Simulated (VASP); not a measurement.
# CmTe (P-6m2) in VASP: notebook

The runs below take CmTe through relaxation of shape and atoms at fixed volume, single point, with PBE+U.

All numbers are computed with VASP 6.6.1; they aren't measurements. Logs are shortened: lines on timing, memory, paths and dates and some standing lists are left out, and cuts for length are marked.

## (1) The cell of the first run

Symmetry: P-6m2, No. 187, hexagonal system. The conventional cell has a = 4.158 Å, b = 4.158 Å, c = 4.179 Å, α = 90.00°, β = 90.00°, γ = 120.00°. Within 4.2 Å of Cm (site symmetry -6m2) lie 6 Te at 3.18 Å and 8 Cm at 4.16 to 4.18 Å. Te (site symmetry -6m2) has 6 Cm at 3.18 Å and 8 Te at 4.16 to 4.18 Å within 4.2 Å.

## (2) Relaxation of shape and atoms at fixed volume, PBE+U, collinear spin

The input, INCAR:

```
SYSTEM = CmTe
PREC = Accurate ; ENCUT = 600
EDIFF = 1E-7 ; ISMEAR = 0
SIGMA = 0.05 ; LREAL = .FALSE.
LASPH = .TRUE. ; NELM = 150
ALGO = Normal ; ISIF = 4
LWAVE = .FALSE. ; LCHARG = .FALSE.
ISPIN = 2 ; MAGMOM = 7.86 0
LORBIT = 11 ; LMAXMIX = 6
LDAU = .TRUE. ; LDAUTYPE = 2
LDAUL = 3 -1 ; LDAUU = 1 0
LDAUJ = 0 0 ; LDAUPRINT = 1
GGA = PE ; IBRION = 2
NSW = 60 ; EDIFFG = -0.01
```

The input, KPOINTS:

```
Automatic mesh
0
G
  6 6 6
  0 0 0
```

The input, POSCAR:

```
CmTe
1.0
    4.1575531928      0.0000000027      0.0000000000
   -2.0787765987      3.6005466812      0.0000000000
    0.0000000000      0.0000000000      4.1785610800
Cm Te
1 1
Direct
    0.0000000000      0.0000000000      0.0000000000
    0.6666666667      0.3333333333      0.5000000000
```

Potentials or basis: VASP PAW PBE potentials, release 64 (Cm, Te).

On the command line:

```
$ cat potpaw_PBE.64/Cm/POTCAR potpaw_PBE.64/Te/POTCAR > POTCAR
$ mpirun -np 1 vasp_std > vasp.out
```

OUTCAR:

```text
SYSTEM = CmTe
   PREC = Accurate
   ENCUT = 600
   EDIFF = 1E-7
   ISMEAR = 0
   LREAL = .FALSE.
   LASPH = .TRUE.
   NELM = 150
   ISIF = 4
   ISPIN = 2
   LORBIT = 11
   GGA = PE
   IBRION = 2
   NSW = 60
   EDIFFG = -0.01

 ion  position               nearest neighbor table
   1  0.000  0.000  0.000-   2 3.18   2 3.18   2 3.18   2 3.18   2 3.18   2 3.18
   2  0.667  0.333  0.500-   1 3.18   1 3.18   1 3.18   1 3.18   1 3.18   1 3.18

  LATTYP: Found a hexagonal cell.
 ALAT       =     4.1575531928
 C/A-ratio  =     1.0050529449

  Lattice vectors:

 A1 = (   4.1575531928,   0.0000000027,   0.0000000000)
 A2 = (  -2.0787765987,   3.6005466812,   0.0000000000)
 A3 = (   0.0000000000,   0.0000000000,   4.1785610800)

Analysis of symmetry for initial positions (statically):
=====================================================================
 Subroutine PRICEL returns:
 Original cell was already a primitive cell.

 Routine SETGRP: Setting up the symmetry group for a
 hexagonal supercell.

 Subroutine GETGRP returns: Found 12 space group operations
 (whereof 12 operations were pure point group operations)
 out of a pool of 24 trial point group operations.

The static configuration has the point symmetry D_3h.

Analysis of symmetry for dynamics (positions and initial velocities):
=====================================================================
 Subroutine PRICEL returns:
 Original cell was already a primitive cell.

 Routine SETGRP: Setting up the symmetry group for a
 hexagonal supercell.

 Subroutine GETGRP returns: Found 12 space group operations
 (whereof 12 operations were pure point group operations)
 out of a pool of 24 trial point group operations.

The dynamic configuration has the point symmetry D_3h.

Analysis of structural, dynamic, and magnetic symmetry:
=====================================================================
 Subroutine PRICEL returns:
 Original cell was already a primitive cell.

 Routine SETGRP: Setting up the symmetry group for a
 hexagonal supercell.

 Subroutine GETGRP returns: Found 12 space group operations
 (whereof 12 operations were pure point group operations)
 out of a pool of 24 trial point group operations.

The overall configuration has the point symmetry D_3h.

 Subroutine INISYM returns: Found 12 space group operations
 (whereof 12 operations are pure point group operations),
 and found     1 'primitive' translations

----------------------------------------------------------------------------------------

                                     Primitive cell

  volume of cell :      62.5508
[... 114 lines left out ...]
 LDA+U is selected, type is set to LDAUTYPE =  2
   angular momentum for each species LDAUL =     3   -1
   U (eV)           for each species LDAUU =   1.0  0.0
   J (eV)           for each species LDAUJ =   0.0  0.0
   GGA     = PE    functional components
   LHFCALC =     F    Hartree Fock is set to
   AEXX    =    0.0000 exact exchange contribution
   IVDW    =     0    specifies the selected vdW correction
   LEPSILON=     F    determine dielectric tensor
   LRPA    =     F    only Hartree local field effects (RPA)
 conjugate gradient relaxation of ions
 spin polarized calculation
 Gauss-broadening in eV      SIGMA  =   0.05
  energy-cutoff  :      600.00
  volume of cell :       62.55
 maximum number of plane-waves:      2099
 NGX is ok and might be reduce to    36
   NGX = 17   NGY = 17   NGZ = 17

--------------------------------------- Ionic step        1  -------------------------------------------

 number of electron      24.0000000 magnetization       7.9153113

 Free energy of the ion-electron system (eV)
  ---------------------------------------------------
  ext. energy  EPLUGINS =         0.00000000
  ---------------------------------------------------
  free energy    TOTEN  =       -23.11365278 eV

  energy without entropy =      -23.11342626  energy(sigma->0) =      -23.11353952

------------------------ aborting loop because EDIFF is reached ----------------------------------------

  FORCE on cell =-STRESS in cart. coord.  units (eV):
  Direction    XX          YY          ZZ          XY          YZ          ZX
  --------------------------------------------------------------------------------------
  -------------------------------------------------------------------------------------
  Total       -0.0190514     -0.0190514     -0.1321261     -0.0000000      0.0000000      0.0000000
  in kB       -0.4879840     -0.4879840     -3.3842789     -0.0000000      0.0000000      0.0000000
  external PRESSURE =      -1.4534156 kB  Pullay stress =       0.0000000 kB
[... 53 lines left out ...]
  FREE ENERGIE OF THE ION-ELECTRON SYSTEM (eV)
  ---------------------------------------------------
  free  energy   TOTEN  =       -23.1138013550 eV

  energy  without entropy=      -23.1135642815  energy(sigma->0) =      -23.11368282

atom =   1  type =  1  l = 3

 onsite density matrix

spin component  1

  0.9844 -0.0000  0.0000 -0.0000 -0.0000  0.0000 -0.0000
 -0.0000  0.9843  0.0000 -0.0000  0.0000 -0.0000  0.0000
  0.0000  0.0000  0.9836  0.0000  0.0000 -0.0000  0.0000
 -0.0000 -0.0000  0.0000  0.9833 -0.0000  0.0000 -0.0000
 -0.0000  0.0000  0.0000 -0.0000  0.9836 -0.0000  0.0000
  0.0000 -0.0000 -0.0000  0.0000 -0.0000  0.9843  0.0000
 -0.0000  0.0000  0.0000 -0.0000  0.0000  0.0000  0.9829

spin component  2

  0.0055 -0.0000  0.0000  0.0000 -0.0000 -0.0000 -0.0000
 -0.0000  0.0185 -0.0000 -0.0000 -0.0000  0.0000 -0.0000
  0.0000 -0.0000  0.0131  0.0000  0.0000 -0.0000  0.0000
  0.0000 -0.0000  0.0000  0.0068  0.0000  0.0000  0.0000
 -0.0000 -0.0000  0.0000  0.0000  0.0131  0.0000  0.0000
 -0.0000  0.0000 -0.0000  0.0000  0.0000  0.0185  0.0000
 -0.0000 -0.0000  0.0000  0.0000  0.0000  0.0000  0.0047

 occupancies and eigenvectors

  o =  0.0047  v =  0.0000  0.0000  0.0000  0.0000  0.0000  0.0000  0.0000 -0.0000  0.0000  0.0000  0.0000  0.0000  0.0000 -1.0000      0.0000  0.0000  0.0000  0.0000  0.0000  0.0000  0.0000  0.0000  0.0000  0.0000  0.0000  0.0000  0.0000  0.0000
  o =  0.0055  v =  0.0000  0.0000  0.0000  0.0000  0.0000  0.0000  0.0000  1.0000  0.0000 -0.0000  0.0000  0.0000  0.0000 -0.0000      0.0000  0.0000  0.0000  0.0000  0.0000  0.0000  0.0000  0.0000  0.0000  0.0000  0.0000  0.0000  0.0000  0.0000
  o =  0.0068  v =  0.0000  0.0000  0.0000  0.0000  0.0000  0.0000  0.0000  0.0000 -0.0000 -0.0000 -1.0000  0.0000  0.0000 -0.0000      0.0000  0.0000  0.0000  0.0000  0.0000  0.0000  0.0000  0.0000  0.0000  0.0000  0.0000  0.0000  0.0000  0.0000
  o =  0.0131  v =  0.0000  0.0000  0.0000  0.0000  0.0000  0.0000  0.0000  0.0000 -0.0000  0.7069 -0.0000 -0.7073  0.0000  0.0000      0.0000  0.0000  0.0000  0.0000  0.0000  0.0000  0.0000  0.0000  0.0000  0.0000  0.0000  0.0000  0.0000  0.0000
  o =  0.0131  v =  0.0000  0.0000  0.0000  0.0000  0.0000  0.0000  0.0000  0.0000 -0.0000 -0.7073 -0.0000 -0.7069 -0.0000 -0.0000      0.0000  0.0000  0.0000  0.0000  0.0000  0.0000  0.0000  0.0000  0.0000  0.0000  0.0000  0.0000  0.0000  0.0000
  o =  0.0185  v =  0.0000  0.0000  0.0000  0.0000  0.0000  0.0000  0.0000 -0.0000  0.9775 -0.0000 -0.0000 -0.0000 -0.2108  0.0000      0.0000  0.0000  0.0000  0.0000  0.0000  0.0000  0.0000  0.0000  0.0000  0.0000  0.0000  0.0000  0.0000  0.0000
  o =  0.0185  v =  0.0000  0.0000  0.0000  0.0000  0.0000  0.0000  0.0000  0.0000 -0.2108  0.0000  0.0000  0.0000 -0.9775 -0.0000      0.0000  0.0000  0.0000  0.0000  0.0000  0.0000  0.0000  0.0000  0.0000  0.0000  0.0000  0.0000  0.0000  0.0000
  o =  0.9829  v = -0.0000  0.0000  0.0000 -0.0000  0.0000  0.0000 -1.0000  0.0000  0.0000  0.0000  0.0000  0.0000  0.0000  0.0000      0.0000  0.0000  0.0000  0.0000  0.0000  0.0000  0.0000  0.0000  0.0000  0.0000  0.0000  0.0000  0.0000  0.0000
  o =  0.9833  v =  0.0000  0.0000  0.0000  1.0000  0.0000 -0.0000 -0.0000  0.0000  0.0000  0.0000  0.0000  0.0000  0.0000  0.0000      0.0000  0.0000  0.0000  0.0000  0.0000  0.0000  0.0000  0.0000  0.0000  0.0000  0.0000  0.0000  0.0000  0.0000
  o =  0.9836  v = -0.0000  0.0000  0.7062 -0.0000 -0.7080  0.0000  0.0000  0.0000  0.0000  0.0000  0.0000  0.0000  0.0000  0.0000      0.0000  0.0000  0.0000  0.0000  0.0000  0.0000  0.0000  0.0000  0.0000  0.0000  0.0000  0.0000  0.0000  0.0000
  o =  0.9836  v =  0.0000 -0.0000  0.7080 -0.0000  0.7062  0.0000  0.0000  0.0000  0.0000  0.0000  0.0000  0.0000  0.0000  0.0000      0.0000  0.0000  0.0000  0.0000  0.0000  0.0000  0.0000  0.0000  0.0000  0.0000  0.0000  0.0000  0.0000  0.0000
  o =  0.9843  v = -0.0000  0.0970 -0.0000 -0.0000  0.0000  0.9953  0.0000  0.0000  0.0000  0.0000  0.0000  0.0000  0.0000  0.0000      0.0000  0.0000  0.0000  0.0000  0.0000  0.0000  0.0000  0.0000  0.0000  0.0000  0.0000  0.0000  0.0000  0.0000
  o =  0.9843  v =  0.0000  0.9953 -0.0000 -0.0000  0.0000 -0.0970  0.0000  0.0000  0.0000  0.0000  0.0000  0.0000  0.0000  0.0000      0.0000  0.0000  0.0000  0.0000  0.0000  0.0000  0.0000  0.0000  0.0000  0.0000  0.0000  0.0000  0.0000  0.0000
  o =  0.9844  v = -1.0000  0.0000 -0.0000 -0.0000  0.0000 -0.0000  0.0000  0.0000  0.0000  0.0000  0.0000  0.0000  0.0000  0.0000      0.0000  0.0000  0.0000  0.0000  0.0000  0.0000  0.0000  0.0000  0.0000  0.0000  0.0000  0.0000  0.0000  0.0000

--------------------------------------- Ionic step        3  -------------------------------------------

 number of electron      24.0000000 magnetization       7.9141468

 Free energy of the ion-electron system (eV)
  ---------------------------------------------------
  ext. energy  EPLUGINS =         0.00000000
  ---------------------------------------------------
  free energy    TOTEN  =       -23.11382617 eV

  energy without entropy =      -23.11357498  energy(sigma->0) =      -23.11370058

 E-fermi :   8.5531     XC(G=0): -10.0637

 val. band max:        8.5282249462   @ k =   0.5000   0.0000   0.0000
 cond. band min:       8.6761990294   @ k =   0.3333   0.3333   0.1667
 fundamental gap:      0.1479740832
 Fermi energy:         8.5531429654

 spin component 1

 k-point     1 :       0.0000    0.0000    0.0000
  band No.  band energies     occupation
      1     -44.2645      1.00000
      2     -14.0259      1.00000
      3     -13.9850      1.00000
      4     -13.9850      1.00000
      5      -3.9561      1.00000
      6       4.3109      1.00000
[... 1128 lines left out ...]
  FREE ENERGIE OF THE ION-ELECTRON SYSTEM (eV)
  ---------------------------------------------------
  free  energy   TOTEN  =       -23.1138261725 eV

  energy  without entropy=      -23.1135749778  energy(sigma->0) =      -23.11370058

 reached required accuracy - stopping structural energy minimisation

 total charge

# of ion       s       p       d       f       tot
--------------------------------------------------
    1        2.149   6.225   0.776   6.951  16.101
    2        1.339   2.103   0.034   0.000   3.477
--------------------------------------------------
tot          3.488   8.329   0.810   6.951  19.577

 magnetization (x)

# of ion       s       p       d       f       tot
--------------------------------------------------
    1        0.043  -0.081   0.396   6.794   7.152
    2       -0.008  -0.070   0.021   0.000  -0.056
--------------------------------------------------
tot          0.035  -0.151   0.418   6.794   7.095
```

Wall time 2.5 min (1 thread of Intel Xeon Platinum 8559C (Emerald Rapids), shared host); peak memory 0.31 GiB.

Results:

```yaml
Free_energy: -23.1138 eV
Energy_gained_by_relaxing: 0.1 meV/atom
Ionic_steps: 3
Pressure_after_relaxing: -0.1 GPa
Net_moment: 7.91 μB per cell
Site_moments: Cm +7.15; Te -0.06 μB
Valence_electrons_inside_the_program's_atomic_spheres: Cm 16.10; Te 3.48
```

Step by step:
```csv
step,energy change (eV),largest force (eV/Å),pressure (GPa),volume (Å³)
1,0.0000,0.0000,-0.15,62.55
2,-0.0001,0.0000,-0.12,62.55
3,-0.0002,0.0000,-0.09,62.55
```

Final structure:
```
Cm Te
1.0
     4.16618    0.00000    0.00000
    -2.08309    3.60802    0.00000
     0.00000    0.00000    4.16128
Cm Te
1 1
Cartesian
  0.0000 0.0000 4.1613
  2.0831 1.2027 2.0806
```

Levels at points of the mesh, in eV from the Fermi level:
Spin up:
```tsv
k point	band 12	band 13	band 14	band 15	band 16	band 17	band 18	band 19	band 20
(0.00, 0.00, 0.00)	-3.95	-2.31	-2.31	-1.89	-1.62	0.72	2.44	2.44	2.96
(0.50, 0.00, 0.00)	-4.00	-3.97	-2.71	-1.70	-1.32	1.86	2.87	3.24	3.42
(0.00, 0.00, 0.50)	-3.98	-3.95	-1.65	-1.65	0.45	0.45	2.36	2.41	2.41
(0.50, 0.00, 0.50)	-3.98	-3.94	-3.74	-3.08	-0.64	2.66	2.73	3.43	3.92
```
Spin down:
```
           k point  band 6  band 7  band 8  band 9  band 10  band 11
(0.00, 0.00, 0.00)   -2.04   -2.04   -2.00   -0.43     0.51     0.80
(0.50, 0.00, 0.00)   -5.11   -2.76   -2.11   -0.02     0.79     0.81
(0.00, 0.00, 0.50)   -5.65   -1.97   -1.97    0.72     0.72     1.02
(0.50, 0.00, 0.50)   -4.08   -3.87   -2.89    0.69     0.83     0.83
```

Eigenvalues of the final occupation matrices:
| site | spin | trace | eigenvalues |
| --- | --- | --- | --- |
| site 1 f | 1 | 6.89 | 0.98 0.98 0.98 0.98 0.98 0.98 0.98 |
| site 1 f | 2 | 0.08 | 0.00 0.01 0.01 0.01 0.01 0.02 0.02 |

Caveat: the magnetic or orbital state may not be the lowest; spin-orbit coupling is left out, which moves the levels of the heavy elements; the U is typed as a test and isn't derived for this compound.

## (3) Single point, PBE+U, collinear spin

The input, INCAR:

```
PREC = Accurate ; ENCUT = 520
EDIFF = 1E-6 ; ISMEAR = 0
SIGMA = 0.05 ; LREAL = False
LASPH = True ; NELM = 150
ALGO = Normal ; ISIF = 2
LWAVE = False ; LCHARG = False
ISPIN = 2 ; MAGMOM = 7.85 -0.04
LORBIT = 11 ; LMAXMIX = 6
LDAU = True ; LDAUTYPE = 2
LDAUL = 3 -1 ; LDAUU = 1 0
LDAUJ = 0 0 ; LDAUPRINT = 1
GGA = PE ; NBANDS = 23
```

The input, KPOINTS:

```
regular mesh
0
Gamma
  5 5 5
```

The input, POSCAR:

```
CmTe
1.0
    4.1657711370      0.0000000027      0.0000000000
   -2.0828855708      3.6076636296      0.0000000000
    0.0000000000      0.0000000000      4.1620909910
Cm Te
1 1
Direct
    0.0000000000      0.0000000000      0.0000000000
    0.6666666667      0.3333333333      0.5000000000
```

Potentials or basis: VASP PAW PBE potentials, release 64 (Cm, Te).

On the command line:

```
$ cat potpaw_PBE.64/Cm/POTCAR potpaw_PBE.64/Te/POTCAR > POTCAR
$ mpirun -np 1 vasp_std > vasp.out
```

Wall time 40 s (1 thread of Intel Xeon Platinum 8559C (Emerald Rapids), shared host); peak memory 0.23 GiB.

The run converged. Its results:

```
Free energy                                           : -23.1054 eV
Pressure                                              : -0.5 GPa
Net moment                                            : 7.85 μB per cell
Site moments                                          : Cm +7.12; Te -0.06 μB
Valence electrons inside the program's atomic spheres : Cm 16.10; Te 3.48
```

Stress tensor (GPa, compression positive):
```
-0.53  0.00  0.00
 0.00 -0.53  0.00
 0.00  0.00 -0.30
```

Levels at points of the mesh, in eV from the Fermi level:
Spin up:
| k point | band 14 | band 15 | band 16 | band 17 | band 18 | band 19 |
| --- | --- | --- | --- | --- | --- | --- |
| (0.00, 0.00, 0.00) | -2.32 | -1.89 | -1.64 | 0.71 | 2.42 | 2.42 |
Spin down:
```tsv
k point	band 6	band 7	band 8	band 9	band 10	band 11
(0.00, 0.00, 0.00)	-2.08	-2.08	-2.03	-0.50	0.48	0.78
```

Eigenvalues of the final occupation matrices:
```csv
site,spin,trace,eigenvalues
site 1 f,1,6.89,0.98 0.98 0.98 0.98 0.98 0.98 0.98
site 1 f,2,0.09,0.00 0.01 0.01 0.01 0.01 0.02 0.02
```

Caveat: the magnetic or orbital state may not be the lowest; spin-orbit coupling is left out, which moves the levels of the heavy elements; the U is typed as a test and isn't derived for this compound.
